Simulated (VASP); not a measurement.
Pd:

```
Pd
1.0
     0.00000    1.94650    1.94650
     1.94650    0.00000    1.94650
     1.94650    1.94650    0.00000
Pd
1
Cartesian
  0.0000 0.0000 0.0000
```

| Item | Value |
| --- | --- |
| Program | VASP 6.6.1 |
| Task | relaxation of volume and atoms at fixed shape |
| Functional | PBEsol |
| Potentials or basis | VASP PAW PBE potentials, release 64 (Pd) |
| Cutoff | 500 eV |
| k mesh | 18 × 18 × 18 |
| Occupations | methfessel-paxton, width 0.05 eV |
| Spin | no spin polarisation |

At the start: pressure -3.1 GPa; volume 14.75 Å³/atom.

Task: How do energy, volume and symmetry change on relaxing?

Result: Over 3 steps the energy falls by 2.3 meV/atom and the volume is 14.52 Å³/atom (-1.6 %); space group Fm-3m (No. 225, to 0.1 Å) before and after.

Step by step:
```
step  energy change (eV)  largest force (eV/Å)  pressure (GPa)  volume (Å³)
   1              0.0000                0.0000           -3.10        14.75
   2              0.0040                0.0000            5.64        14.15
   3             -0.0023                0.0000           -0.02        14.52
```

Final structure:
```yaml
crystal:
  lattice:
    - [0.00000, 1.93625, 1.93625]
    - [1.93625, 0.00000, 1.93625]
    - [1.93625, 1.93625, 0.00000]
  atoms:
    - { symbol: Pd, position: [0.00000, 0.00000, 0.00000] }
```

Caveat: the PAW data sets were made with another functional, which shifts forces and pressure a little.

The PBEsol cell relaxation behind this took 45 s (wall time) on one MPI rank of Intel Xeon 8481C. Launch command: `mpirun -np 1 vasp_std > vasp.out`. The host was shared with other jobs.
